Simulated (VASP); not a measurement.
Wanted: the native input for a VASP 6.6.1 run.

| Item | Value |
| --- | --- |
| Task | single point |
| Functional | PBE |
| Potentials or basis | VASP PAW PBE potentials, release 64 (Ti_sv, Pt) |
| Cutoff | 500 eV |
| k mesh | 2 × 2 × 2 |
| Occupations | fermi-dirac, width 0.05 eV |
| Spin | collinear spin |
| Starting moments | [1.0, 0.0, 0.0, 0.0] μB |
| Hubbard terms | Ti d U = 1.5 eV |
| Dipole correction | no |
| Further INCAR settings | ALGO = Normal; EDIFF = 1e-06; NBANDS = 33 |

The structure of TiPt3 lies in POSCAR:

```
TiPt3
1.0
    3.9690630000      0.0000000000      0.0000000000
    0.0000000000      3.9690630000      0.0000000000
    0.0000000000      0.0000000000      3.9690630000
Ti Pt
1 3
Direct
    0.0000000000      0.0000000000      0.0000000000
    0.5000000000      0.5000000000      0.0000000000
    0.5000000000      0.0000000000      0.5000000000
    0.0000000000      0.5000000000      0.5000000000
```

These files were run (other wordings do the same):

INCAR

```
  PREC = Accurate
  ENCUT = 500
  EDIFF = 1E-6
  ISMEAR = -1
  SIGMA = 0.05
  LREAL = False
  LASPH = True
  NELM = 200
  ALGO = Normal
  ISIF = 2
  LWAVE = False
  LCHARG = True
  ISPIN = 2
  MAGMOM = 1 0 0 0
  LORBIT = 11
  LMAXMIX = 4
  LDAU = True
  LDAUTYPE = 2
  LDAUL = 2 -1
  LDAUU = 1.5 0
  LDAUJ = 0 0
  LDAUPRINT = 1
  GGA = PE
  LELF = True
  LVHAR = True
  NBANDS = 33
  GGA_COMPAT = False
```

KPOINTS

```
regular mesh
0
Gamma
  2 2 2
```

Potentials or basis: VASP PAW PBE potentials, release 64 (Ti_sv, Pt).

The run is started by

```bash
$ cat potpaw_PBE.64/Ti_sv/POTCAR potpaw_PBE.64/Pt/POTCAR > POTCAR
$ mpirun -np 1 vasp_std > vasp.out
```

It gave:

| Quantity | Value |
| --- | --- |
| Pressure | -2.1 GPa |
| Net moment | -1.22 μB per cell |
| Site moments | Ti -0.63; Pt -0.17 μB |
| Valence electrons inside the program's atomic spheres | Ti 10.04; Pt 9.31 |

Caveat: the k points lie up to 0.79 Å⁻¹ apart; the U is typed as a test and isn't derived for this compound.

Wall time 43 s on 1 thread of AMD EPYC (Zen 3), with other jobs on the host, peak memory 0.16 GiB.
